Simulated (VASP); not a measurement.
# NaSe (Fm-3m) in VASP: single point with LDA

Aim: the single point of NaSe with LDA.

All numbers are computed with VASP 6.6.1; they aren't measurements. Logs are shortened: lines on timing, memory, paths and dates and some standing lists are left out, and cuts for length are marked.

**1. The cell of the first run**

Symmetry: Fm-3m, No. 225, cubic system. Conventional cell: a = 5.703 Å, b = 5.703 Å, c = 5.703 Å, α = 90.00°, β = 90.00°, γ = 90.00°. Within 3.8 Å of Na (site symmetry m-3m) lie 6 Se at 2.85 Å. Within 3.8 Å of Se (site symmetry m-3m) lie 6 Na at 2.85 Å.

**2. Single point, LDA**

The input, INCAR:

```
PREC = Accurate
ENCUT = 500
EDIFF = 1E-6
ISMEAR = 0
SIGMA = 0.02
LREAL = F
LASPH = T
NELM = 120
ALGO = Normal
ISIF = 2
LWAVE = F
LCHARG = T
GGA = CA
LELF = T
LVHAR = T
NBANDS = 14
GGA_COMPAT = F
```

The input, KPOINTS:

```
Automatic mesh
0
Gamma
  7 7 7
```

The input, POSCAR:

```
NaSe
1.0
    0.0000000000      2.8515546753      2.8515546753
    2.8515546753      0.0000000000      2.8515546753
    2.8515546753      2.8515546753      0.0000000000
Na Se
1 1
Direct
    0.0000000000      0.0000000000      0.0000000000
    0.5000000000      0.5000000000      0.5000000000
```

Potentials or basis: VASP PAW LDA potentials, release 64 (Na_pv, Se).

On the command line:

```console
$ cat potpaw_LDA.64/Na_pv/POTCAR potpaw_LDA.64/Se/POTCAR > POTCAR
$ mpirun -np 1 vasp_std > vasp.out
```

OUTCAR:

```text
PREC = Accurate
   ENCUT = 500
   EDIFF = 1E-6
   ISMEAR = 0
   LREAL = F
   LASPH = T
   NELM = 120
   ISIF = 2
   GGA = CA

 ion  position               nearest neighbor table
   1  0.000  0.000  0.000-
   2  0.500  0.500  0.500-

  LATTYP: Found a face centered cubic cell.
 ALAT       =     5.7031093506

  Lattice vectors:

 A1 = (   0.0000000000,   2.8515546753,   2.8515546753)
 A2 = (   2.8515546753,   0.0000000000,   2.8515546753)
 A3 = (   2.8515546753,   2.8515546753,   0.0000000000)

Analysis of symmetry for initial positions (statically):
=====================================================================
 Subroutine PRICEL returns:
 Original cell was already a primitive cell.

 Routine SETGRP: Setting up the symmetry group for a
 face centered cubic supercell.

 Subroutine GETGRP returns: Found 48 space group operations
 (whereof 48 operations were pure point group operations)
 out of a pool of 48 trial point group operations.

The static configuration has the point symmetry O_h .

Analysis of symmetry for dynamics (positions and initial velocities):
=====================================================================
 Subroutine PRICEL returns:
 Original cell was already a primitive cell.

 Routine SETGRP: Setting up the symmetry group for a
 face centered cubic supercell.

 Subroutine GETGRP returns: Found 48 space group operations
 (whereof 48 operations were pure point group operations)
 out of a pool of 48 trial point group operations.

The dynamic configuration has the point symmetry O_h .

 Subroutine INISYM returns: Found 48 space group operations
 (whereof 48 operations are pure point group operations),
 and found     1 'primitive' translations

----------------------------------------------------------------------------------------

                                     Primitive cell

  volume of cell :      46.3741

  direct lattice vectors                    reciprocal lattice vectors
     0.000000000  2.851554675  2.851554675    -0.175342947  0.175342947  0.175342947
     2.851554675  0.000000000  2.851554675     0.175342947 -0.175342947  0.175342947
     2.851554675  2.851554675  0.000000000     0.175342947  0.175342947 -0.175342947

  length of vectors
     4.032707296  4.032707296  4.032707296     0.303702893  0.303702893  0.303702893

  position of ions in fractional coordinates (direct lattice)
     0.000000000  0.000000000  0.000000000
     0.500000000  0.500000000  0.500000000

  ion indices of the primitive-cell ions
[... 80 lines left out ...]
   PSTRESS=    0.0 pullay stress
   NELECT =      13.0000    total number of electrons
   NUPDOWN=      -1.0000    fix difference up-down
   EMIN   =  10.00;   EMAX   =-10.00  energy-range for DOS
   EFERMI =   0.00;   METHOD = LEGACY
   ISMEAR =     0;   SIGMA  =   0.02  broadening in eV -4-tet -1-fermi 0-gaus
   EFERMI_NEDOS =   21; number of points for ismear=-14 and -15
   IALGO  =     38    algorithm
   IMIX   =      4    mixing-type and parameters
     AMIX     =   0.40;   BMIX     =  1.00
     AMIX_MAG =   1.60;   BMIX_MAG =  1.00
  volume/ion in A,a.u.               =      23.19       156.47
  Fermi-wavevector in a.u.,A,eV,Ry     =   1.071431  2.024711 15.619007  1.147965
  Thomas-Fermi vector in A             =   2.207171
   LORBIT       =      0    0 simple, 1 ext, 2 COOP (PROOUT), +10 PAW based schemes
   GGA     = CA    functional components
   LHFCALC =     F    Hartree Fock is set to
   AEXX    =    0.0000 exact exchange contribution
   IVDW    =     0    specifies the selected vdW correction
   LEPSILON=     F    determine dielectric tensor
   LRPA    =     F    only Hartree local field effects (RPA)
 non-spin polarized calculation
 Gauss-broadening in eV      SIGMA  =   0.02
  energy-cutoff  :      500.00
  volume of cell :       46.37
 maximum number of plane-waves:      1243
 NGX is ok and might be reduce to    30

 number of electron      12.9999996 magnetization

 Free energy of the ion-electron system (eV)
  ---------------------------------------------------
  ext. energy  EPLUGINS =         0.00000000
  ---------------------------------------------------
  free energy    TOTEN  =        -6.38232936 eV

  energy without entropy =       -6.38123425  energy(sigma->0) =       -6.38178180

 E-fermi :   0.7801     XC(G=0):  -9.0908

 val. band max:        0.7410242465   @ k =   0.4286   0.1429   0.0000
 cond. band min:       0.7848645169   @ k =  -0.1429   0.1429   0.0000
 fundamental gap:      0.0438402704
 Fermi energy:         0.7800572335

 k-point     1 :       0.0000    0.0000    0.0000
  band No.  band energies     occupation
      1     -21.1952      2.00000
      2     -21.1952      2.00000
      3     -21.1952      2.00000
      4     -11.0027      2.00000
      5       1.3748      0.00000
      6       1.3748      0.00000
      7       1.3748      0.00000
      8       5.0996      0.00000
      9       9.6251      0.00000
     10       9.6251      0.00000
     11       9.6251      0.00000
     12      12.1654      0.00000
     13      12.1654      0.00000
     14      12.6490      0.00000
[... 309 lines left out ...]
      1     -21.2117      2.00000
      2     -21.2115      2.00000
      3     -21.2030      2.00000
      4     -10.1869      2.00000
      5      -0.9807      2.00000
      6      -0.8809      2.00000
      7       0.1587      2.00000
      8       7.6280      0.00000
      9       8.8759      0.00000
     10       9.8554      0.00000
     11      10.6866      0.00000
     12      14.0271      0.00000
     13      14.6458      0.00000
     14      17.3093      0.00000

------------------------ aborting loop because EDIFF is reached ----------------------------------------

  FORCE on cell =-STRESS in cart. coord.  units (eV):
  Direction    XX          YY          ZZ          XY          YZ          ZX
  --------------------------------------------------------------------------------------
  -------------------------------------------------------------------------------------
  Total        0.0125174      0.0125174      0.0125174      0.0000000      0.0000000      0.0000000
  in kB        0.4324653      0.4324653      0.4324653      0.0000000      0.0000000      0.0000000
  external PRESSURE =       0.4324653 kB  Pullay stress =       0.0000000 kB

 VOLUME and BASIS-vectors are now :
 -----------------------------------------------------------------------------
  energy-cutoff  :      500.00
  volume of cell :       46.37
      direct lattice vectors                 reciprocal lattice vectors
     0.000000000  2.851554675  2.851554675    -0.175342947  0.175342947  0.175342947
     2.851554675  0.000000000  2.851554675     0.175342947 -0.175342947  0.175342947
     2.851554675  2.851554675  0.000000000     0.175342947  0.175342947 -0.175342947

 POSITION                                       TOTAL-FORCE (eV/Angst)
 -----------------------------------------------------------------------------------
      0.00000      0.00000      0.00000        -0.000000      0.000000      0.000000
      2.85155      2.85155      2.85155         0.000000     -0.000000     -0.000000
 -----------------------------------------------------------------------------------
    total drift:                               -0.000000      0.000000      0.000000

  FREE ENERGIE OF THE ION-ELECTRON SYSTEM (eV)
  ---------------------------------------------------
  free  energy   TOTEN  =        -6.3823293559 eV

  energy  without entropy=       -6.3812342509  energy(sigma->0) =       -6.38178180
```

stdout:

```text
POSCAR found type information on POSCAR NaSe
 POSCAR found :  2 types and       2 ions
 scaLAPACK will be used
 LDA part: xc-table for (Slater(with rela. corr.)+CA(PZ))
 , standard interpolation
 POSCAR, INCAR and KPOINTS ok, starting setup
 FFT: planning ... GRIDC
 FFT: planning ... GRID_SOFT
 FFT: planning ... GRID
 WAVECAR not read
 entering main loop
```

It took 11 s on 1 thread of Intel Xeon 8481C, shared host; peak memory 0.15 GiB.

Results:

```yaml
Free_energy: -6.3823 eV
Pressure: 0.0 GPa
Band_gap_on_the_k_mesh: zero (an odd number of electrons rules out a gap without spin polarisation)
```

Levels at points of the mesh, in eV from the Fermi level:
```tsv
k point	band 3	band 4	band 5	band 6	band 7	band 8	band 9	band 10	band 11	band 12
(0.00, 0.00, 0.00)	-21.98	-11.78	0.59	0.59	0.59	4.32	8.85	8.85	8.85	11.39
```

Caveat: an odd number of electrons without spin polarisation forces a metal; a magnetic or distorted state may lie lower.

The gap in the log of VASP goes by the Fermi energy; the results here count the filled bands.